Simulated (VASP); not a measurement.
# MgS (F-43m) in VASP: G0W0 quasiparticle levels with PBEsol

Aim: the G0W0 quasiparticle levels of MgS with PBEsol.

Everything below comes from runs of VASP 6.6.1. Logs are shortened: lines on timing, memory, paths and dates and some standing lists are left out, and cuts for length are marked.

**1. The cell of the first run**

The structure is cubic, space group F-43m (No. 216). The conventional cell has a = 5.666 Å, b = 5.666 Å, c = 5.666 Å, α = 90.00°, β = 90.00°, γ = 90.00°. Within 3.2 Å of Mg (site symmetry -43m) lie 4 S at 2.45 Å. S (site symmetry -43m) has 4 Mg at 2.45 Å within 3.2 Å.

**2. G0W0 quasiparticle levels, PBEsol**

Input file POSCAR:

```
MgS
1.0
    0.0000000000      2.8331200000      2.8331200000
    2.8331200000      0.0000000000      2.8331200000
    2.8331200000      2.8331200000      0.0000000000
Mg S
1 1
Direct
    0.0000000000      0.0000000000      0.0000000000
    0.7500000000      0.7500000000      0.7500000000
```

Input file INCAR.step1:

```
SYSTEM = MgS
PREC = Accurate
ENCUT = 500
EDIFF = 1E-8
ISMEAR = 0
SIGMA = 0.01
LREAL = .False.
LASPH = .True.
NELM = 60
ALGO = Normal
LWAVE = .True.
LCHARG = .False.
GGA = PS
```

Input file INCAR.step2:

```
SYSTEM = MgS
PREC = Accurate
ENCUT = 500
EDIFF = 1E-8
ISMEAR = 0
SIGMA = 0.01
LREAL = .False.
LASPH = .True.
NELM = 1
ALGO = Exact
LWAVE = .True.
LCHARG = .False.
GGA = PS
NBANDS = 64
LOPTICS = .True.
ISTART = 1
```

Input file INCAR.step3:

```
SYSTEM = MgS
PREC = Accurate
ENCUT = 500
EDIFF = 1E-8
ISMEAR = 0
SIGMA = 0.01
LREAL = .False.
LASPH = .True.
ALGO = EVGW0
LWAVE = .False.
LCHARG = .False.
GGA = PS
NELMGW = 1
NBANDS = 64
ENCUTGW = 150.0
NOMEGA = 96
PRECFOCK = Fast
ISTART = 1
NBANDSGW = 12
OMEGAMAX = 20
```

Input file KPOINTS:

```
Automatic mesh
0
Gamma
  4 4 4
  0 0 0
```

Potentials or basis: VASP PAW PBE potentials, release 64 (Mg_GW, S_GW).

Run with:

```bash
$ cat potpaw_PBE.64/Mg_GW/POTCAR potpaw_PBE.64/S_GW/POTCAR > POTCAR
$ cp INCAR.step1 INCAR
$ mpirun -np 1 vasp_std > vasp.out
$ cp INCAR.step2 INCAR
$ mpirun -np 1 vasp_std > vasp.out
$ cp INCAR.step3 INCAR
$ mpirun -np 1 vasp_std > vasp.out
```

OUTCAR:

```text
SYSTEM = MgS
   PREC = Accurate
   ENCUT = 500
   EDIFF = 1E-8
   ISMEAR = 0
   LREAL = .False.
   LASPH = .True.
   GGA = PS
   NELMGW = 1
   ENCUTGW = 150.0
   PRECFOCK = Fast
   ISTART = 1

 ion  position               nearest neighbor table
   1  0.000  0.000  0.000-   2 2.45   2 2.45   2 2.45   2 2.45
   2  0.750  0.750  0.750-   1 2.45   1 2.45   1 2.45   1 2.45

  LATTYP: Found a face centered cubic cell.
 ALAT       =     5.6662400000

  Lattice vectors:

 A1 = (   0.0000000000,   2.8331200000,   2.8331200000)
 A2 = (   2.8331200000,   0.0000000000,   2.8331200000)
 A3 = (   2.8331200000,   2.8331200000,   0.0000000000)

Analysis of symmetry for initial positions (statically):
=====================================================================
 Subroutine PRICEL returns:
 Original cell was already a primitive cell.

 Routine SETGRP: Setting up the symmetry group for a
 face centered cubic supercell.

 Subroutine GETGRP returns: Found 24 space group operations
 (whereof 24 operations were pure point group operations)
 out of a pool of 48 trial point group operations.

The static configuration has the point symmetry T_d .

Analysis of symmetry for dynamics (positions and initial velocities):
=====================================================================
 Subroutine PRICEL returns:
 Original cell was already a primitive cell.

 Routine SETGRP: Setting up the symmetry group for a
 face centered cubic supercell.

 Subroutine GETGRP returns: Found 24 space group operations
 (whereof 24 operations were pure point group operations)
 out of a pool of 48 trial point group operations.

The dynamic configuration has the point symmetry T_d .

 Subroutine INISYM returns: Found 24 space group operations
 (whereof 24 operations are pure point group operations),
 and found     1 'primitive' translations

----------------------------------------------------------------------------------------

                                     Primitive cell

  volume of cell :      45.4805

  direct lattice vectors                    reciprocal lattice vectors
     0.000000000  2.833120000  2.833120000    -0.176483876  0.176483876  0.176483876
     2.833120000  0.000000000  2.833120000     0.176483876 -0.176483876  0.176483876
     2.833120000  2.833120000  0.000000000     0.176483876  0.176483876 -0.176483876

  length of vectors
     4.006636728  4.006636728  4.006636728     0.305679041  0.305679041  0.305679041

  position of ions in fractional coordinates (direct lattice)
     0.000000000  0.000000000  0.000000000
     0.750000000  0.750000000  0.750000000

  ion indices of the primitive-cell ions
   primitive index   ion index
                 1           1
                 2           2

----------------------------------------------------------------------------------------

 KPOINTS: Automatic mesh

Automatic generation of k-mesh.
 Grid dimensions read from file:
 generate k-points for:    4    4    4

 Generating k-lattice:

  Cartesian coordinates                     Fractional coordinates (reciprocal lattice)
    -0.044120969  0.044120969  0.044120969     0.250000000  0.000000000  0.000000000
     0.044120969 -0.044120969  0.044120969     0.000000000  0.250000000  0.000000000
     0.044120969  0.044120969 -0.044120969     0.000000000  0.000000000  0.250000000

  Length of vectors
     0.076419760  0.076419760  0.076419760

  Shift w.r.t. Gamma in fractional coordinates (k-lattice)
     0.000000000  0.000000000  0.000000000

 Subroutine IBZKPT returns following result:
 ===========================================

 Found      8 irreducible k-points:

 Following reciprocal coordinates:
            Coordinates               Weight
  0.000000  0.000000  0.000000      1.000000
  0.250000  0.000000  0.000000      8.000000
  0.500000  0.000000  0.000000      4.000000
  0.250000  0.250000  0.000000      6.000000
  0.500000  0.250000  0.000000     24.000000
 -0.250000  0.250000  0.000000     12.000000
  0.500000  0.500000  0.000000      3.000000
 -0.250000  0.500000  0.250000      6.000000
   k-points           NKPTS =      8   k-points in BZ     NKDIM =     64   number of bands    NBANDS=     64
   number of dos      NEDOS =    301   number of ions     NIONS =      2
   total plane-waves  NPLWV =  27000
   dimension x,y,z NGX =    30 NGY =   30 NGZ =   30
   dimension x,y,z NGXF=    60 NGYF=   60 NGZF=   60
   ions per type =               1   1
   NGX,Y,Z   is equivalent  to a cutoff of  12.45, 12.45, 12.45 a.u.
   NGXF,Y,Z  is equivalent  to a cutoff of  24.90, 24.90, 24.90 a.u.
 SYSTEM =  MgS
   PREC   = accura    normal or accurate (medium, high low for compatibility)
   ISTART =      1    job   : 0-new  1-cont  2-samecut
   ICHARG =      0    charge: 1-file 2-atom 10-const
   ISPIN  =      1    spin polarized calculation?
   LNONCOLLINEAR =      F non collinear calculations
   LSORBIT =      F    spin-orbit coupling
   LASPH  =      T    aspherical Exc in radial PAW
   ENCUT  =  500.0 eV  36.75 Ry    6.06 a.u.   7.31  7.31  7.31*2*pi/ulx,y,z
   NELM   =     60;   NELMIN=  2; NELMDL=  0     # of ELM steps
   EDIFF  = 0.1E-07   stopping-criterion for ELM
   LREAL  =      F    real-space projection
   EDIFFG = 0.1E-06   stopping-criterion for IOM
   NSW    =      0    number of steps for IOM
   IBRION =     -1    ionic relax: 0-MD 1-quasi-New 2-CG
   NFREE  =      0    steps in history (QN), initial steepest desc. (CG)
   ISIF   =      0    stress and relaxation
   ISYM   =      3    0-nonsym 1-usesym 2-fastsym
   POTIM  = 0.5000    time-step for ionic-motion
   TEBEG  =    0.0;   TEEND  =   0.0 temperature during run
   PSTRESS=    0.0 pullay stress
   NELECT =       8.0000    total number of electrons
   NUPDOWN=      -1.0000    fix difference up-down
   EMIN   =  10.00;   EMAX   =-10.00  energy-range for DOS
   EFERMI =   0.00;   METHOD = LEGACY
   ISMEAR =     0;   SIGMA  =   0.01  broadening in eV -4-tet -1-fermi 0-gaus
   EFERMI_NEDOS =   21; number of points for ismear=-14 and -15
   IALGO  =     38    algorithm
   IMIX   =      4    mixing-type and parameters
     AMIX     =   0.40;   BMIX     =  1.00
     AMIX_MAG =   1.60;   BMIX_MAG =  1.00
  volume/ion in A,a.u.               =      22.74       153.46
  Fermi-wavevector in a.u.,A,eV,Ry     =   0.917269  1.733386 11.447693  0.841382
  Thomas-Fermi vector in A             =   2.042218
   LORBIT       =      0    0 simple, 1 ext, 2 COOP (PROOUT), +10 PAW based schemes
   GGA     = PS    functional components
   LHFCALC =     T    Hartree Fock is set to
   PRECFOCK=fast      Normal, Fast or Accurate (Low or Medium for compatibility)
   ENCUT4O =  -1.0   cutoff for four orbital integrals eV
   NKREDX  =     1    reduce k-point grid by
   NKREDY  =     1    reduce k-point grid by
   NKREDZ  =     1    reduce k-point grid by
   AEXX    =    1.0000 exact exchange contribution
   HFSCREEN=    0.0000 screening length (either q_TF or 0.3 A-1)
   HFSCREENC=   0.0000 screening length for correlation (either q_TF or 0.3 A-1)
   ENCUTFOCK=  -1.0 apply spherical cutoff to Coloumb kernel
   IVDW    =     0    specifies the selected vdW correction
   LEPSILON=     F    determine dielectric tensor
   LRPA    =     F    only Hartree local field effects (RPA)
   LRPAFORCE           =     F    calculate RPA forces
   ENCUTGW             = 150.0    cutoff for response function in eV
   ENCUTGWSOFT         = 120.0    soft cutoff for Coulomb kernel in GW response function in eV
   ENCUTLF             =  -1.0    cutoff for local field effects
   NELMGW              =     1    number of iterations in solving QP/BSE equation
   NELMHF              =     1    number of iterations in the inner HF iteration
   NKREDLFX            =     1    NKREDLFY  =   1   NKREDLFZ  =   1
 non-spin polarized calculation
 Gauss-broadening in eV      SIGMA  =   0.01
  energy-cutoff  :      500.00
  volume of cell :       45.48
 maximum number of plane-waves:      1174
 NGX is ok and might be reduce to    30
   NGX = 15   NGY = 15   NGZ = 15
 maximum number of plane-waves:       200
 NGX is ok and might be reduce to    18

 QP shifts <psi_nk| G(iteration)W_0 |psi_nk>: iteration 1
 for sc-GW calculations column KS-energies equals QP-energies in previous step
 and V_xc(KS)=  KS-energies - (<T + V_ion + V_H > + <T+V_H+V_ion>^1  + <V_x>^1)

 k-point   1 :       0.0000    0.0000    0.0000
  band No.  KS-energies  QP-energies   sigma(KS)   V_xc(KS)     V^pw_x(r,r')   Z            occupation Imag(sigma)

      1     -10.2533     -10.9810     -13.7785     -12.7726     -20.8432       0.7234       2.0000       1.3690
      2       1.0099       0.0572     -14.1170     -12.8689     -16.1214       0.7634       2.0000       0.0442
      3       1.0099       0.0572     -14.1170     -12.8689     -16.1214       0.7634       2.0000       0.0442
      4       1.0099       0.0572     -14.1170     -12.8689     -16.1214       0.7634       2.0000       0.0442
      5       4.2889       4.9612      -7.6616      -8.5025      -4.3709       0.7995       0.0000      -0.0516
      6       8.8293       9.8314      -7.6169      -8.8996      -3.8120       0.7813       0.0000      -0.0692
      7       8.8293       9.8314      -7.6169      -8.8996      -3.8120       0.7813       0.0000      -0.0692
      8       8.8293       9.8314      -7.6169      -8.8996      -3.8120       0.7813       0.0000      -0.0692
      9      11.6966      12.7761      -8.1531      -9.5613      -3.9123       0.7665       0.0000      -0.1245
     10      11.6966      12.7761      -8.1531      -9.5613      -3.9123       0.7665       0.0000      -0.1245
     11      14.5303      15.0296      -6.2261      -6.8905      -1.4259       0.7514       0.0000      -0.3142
     12      14.7393      15.1501      -6.5452      -7.0916      -1.5670       0.7519       0.0000      -0.5031

 k-point   2 :       0.2500    0.0000    0.0000
  band No.  KS-energies  QP-energies   sigma(KS)   V_xc(KS)     V^pw_x(r,r')   Z            occupation Imag(sigma)

      1      -9.9356     -10.5798     -13.9591     -13.0308     -20.9835       0.6939       2.0000       1.2542
      2      -0.8807      -1.9421     -12.6085     -11.1837     -14.9212       0.7450       2.0000       0.0645
      3       0.8344      -0.1359     -14.0047     -12.7294     -16.0434       0.7608       2.0000       0.0445
      4       0.8344      -0.1359     -14.0047     -12.7294     -16.0434       0.7608       2.0000       0.0445
      5       5.8271       6.5872      -7.9610      -8.9202      -4.5269       0.7924       0.0000      -0.0559
      6       8.6599       9.5635      -8.1475      -9.3149      -4.2892       0.7741       0.0000      -0.0768
      7       9.0384       9.9996      -7.5343      -8.7678      -3.6756       0.7793       0.0000      -0.0740
      8       9.0384       9.9996      -7.5343      -8.7678      -3.6756       0.7793       0.0000      -0.0740
      9      11.2826      12.2411      -7.8179      -9.0724      -3.5737       0.7641       0.0000      -0.1237
     10      11.2826      12.2411      -7.8179      -9.0724      -3.5737       0.7641       0.0000      -0.1237
     11      13.0393      13.4623      -6.2773      -6.8362      -1.5915       0.7570       0.0000      -0.3001
     12      17.3239      18.0486      -7.0917      -8.0407      -1.9075       0.7636       0.0000      -0.6023
[... 68 lines left out ...]
      1      -9.3392      -9.8736     -14.4297     -13.5992     -21.3294       0.6435       2.0000       1.0196
      2      -1.8403      -2.9704     -12.3367     -10.7837     -15.0316       0.7277       2.0000       0.0874
      3      -0.0376      -1.0999     -13.4064     -11.9923     -15.6418       0.7512       2.0000       0.0534
      4      -0.0376      -1.0999     -13.4064     -11.9923     -15.6418       0.7512       2.0000       0.0534
      5       4.7084       5.2999      -6.5353      -7.2689      -3.3108       0.8063       0.0000      -0.0516
      6       6.5256       7.4074      -7.2081      -8.3091      -3.8283       0.8010       0.0000      -0.0538
      7      12.0064      12.8717      -9.1743     -10.3674      -4.3835       0.7252       0.0000      -0.1832
      8      13.1359      13.8341      -7.8729      -8.8288      -2.8242       0.7304       0.0000      -0.2941
      9      13.1359      13.8341      -7.8729      -8.8288      -2.8242       0.7304       0.0000      -0.2941
     10      14.6728      15.8897      -9.4849     -11.1353      -4.5089       0.7373       0.0000      -0.3071
     11      14.6728      15.8897      -9.4849     -11.1353      -4.5089       0.7373       0.0000      -0.3071
     12      14.7776      15.9324      -9.3659     -10.9142      -4.4726       0.7459       0.0000      -0.3186

 k-point   8 :      -0.2500    0.5000    0.2500
  band No.  KS-energies  QP-energies   sigma(KS)   V_xc(KS)     V^pw_x(r,r')   Z            occupation Imag(sigma)

      1      -9.3301      -9.8864     -14.4436     -13.6163     -21.3442       0.6724       2.0000       1.0463
      2      -1.3119      -2.4002     -12.5724     -11.0945     -15.0982       0.7364       2.0000       0.0748
      3      -0.8586      -1.9751     -12.7408     -11.2411     -15.1253       0.7445       2.0000       0.0662
      4      -0.3467      -1.4061     -12.8070     -11.3973     -14.9951       0.7515       2.0000       0.0556
      5       6.3775       7.0433      -7.5799      -8.4232      -4.1746       0.7896       0.0000      -0.0589
      6       8.8432       9.9619      -8.7009     -10.1561      -4.8005       0.7688       0.0000      -0.0756
      7       9.0369       9.8838      -7.8667      -8.9493      -4.1175       0.7823       0.0000      -0.0716
      8       9.3933      10.1983      -7.1992      -8.2439      -3.0910       0.7706       0.0000      -0.0919
      9      13.4748      14.2432      -7.9948      -9.0573      -2.8475       0.7232       0.0000      -0.3079
     10      14.6003      15.2547      -7.9774      -8.8656      -2.8810       0.7368       0.0000      -0.3929
     11      14.6453      15.8968      -9.5481     -11.2406      -4.5370       0.7394       0.0000      -0.3095
     12      15.8954      16.9819      -8.9720     -10.4030      -3.7823       0.7593       0.0000      -0.4968
```

It took 1.7 min on 1 thread of Intel Xeon Platinum 8559C (Emerald Rapids), shared host; peak memory 0.43 GiB.

Results:

| Quantity | Value |
| --- | --- |
| Quasiparticle gap | 4.90 eV |
| Least direct quasiparticle gap | 4.90 eV |
| Band gap of the starting levels on the mesh | 3.28 eV |
| Least direct gap of the starting levels on the mesh | 3.28 eV |

Caveat: the k points lie up to 0.48 Å⁻¹ apart; bands, screening cutoff and mesh are small and nothing is extrapolated, so the quasiparticle values aren't converged.
